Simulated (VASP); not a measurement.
Wanted: the native input for a VASP 6.6.1 run.

| Property | Result |
| --- | --- |
| Task | single point |
| Functional | PBE |
| Potentials or basis | VASP PAW PBE potentials, release 64 (Ru_pv, Li_sv) |
| Cutoff | 650 eV |
| k mesh | 4 × 3 × 4 |
| Occupations | gaussian, width 0.15 eV |
| Spin | no spin polarisation |
| Dipole correction | no |
| Further INCAR settings | ALGO = Normal; EDIFF = 1e-06; NBANDS = 98 |

The structure of LiRu12 (a cell with a defect) lies in POSCAR:

```
LiRu12
1.0
    5.4000000000      0.0000000000      0.0000000000
   -4.0500000000      7.0148060000      0.0000000000
    0.0000000000      0.0000000000      4.2768000000
Ru Li
12 1
Direct
   -0.0385576846      0.0005658032      0.0011819585
    0.1414243095      0.2228859929      0.4881046577
    0.0003471713      0.3300584507     -0.0131846240
    0.1640823378      0.5647315122      0.4990181912
    0.0566991962      0.7256981875     -0.0235715956
    0.1651194431      0.9054012328      0.4863566218
    0.5071072063      0.0165673862     -0.0012787598
    0.6587678796      0.2311808766      0.4972222222
    0.4218702702      0.2957507307     -0.0213818743
    0.6566438581      0.5637873663      0.5244542649
    0.4968918050      0.6673908017      0.0079054433
    0.6462691124      0.8892874586      0.4971801347
    0.7954601400      0.4775851249      1.0938867845
```

One way to write it, as run:

INCAR

```
SYSTEM = LiRu12
PREC = Accurate
ENCUT = 650
EDIFF = 1E-6
ISMEAR = 0
SIGMA = 0.15
LREAL = .False.
LASPH = .True.
NELM = 120
ALGO = Normal
ISIF = 2
LWAVE = .False.
LCHARG = .False.
GGA = PE
NBANDS = 98
GGA_COMPAT = .False.
```

KPOINTS

```
Automatic mesh
0
Gamma
  4 3 4
  0 0 0
```

Potentials or basis: VASP PAW PBE potentials, release 64 (Ru_pv, Li_sv).

Command:

```bash
$ cat potpaw_PBE.64/Ru_pv/POTCAR potpaw_PBE.64/Li_sv/POTCAR > POTCAR
$ mpirun -np 1 vasp_std > vasp.out
```

Results of the run:

```
Pressure               : 29.3 GPa
Largest force          : 1.375 eV/Å
Band gap on the k mesh : zero (an odd number of electrons rules out a gap without spin polarisation)
```

Caveat: the k points lie up to 0.37 Å⁻¹ apart, too coarse for converged energies and pressures of a metal; atoms lie so close that the PAW spheres overlap strongly, which falsifies energies and pressures.

Wall time 8.4 min on 1 thread of Intel(R) Xeon(R) 6975P-C (Granite Rapids), with other jobs on the host, peak memory 0.57 GiB.
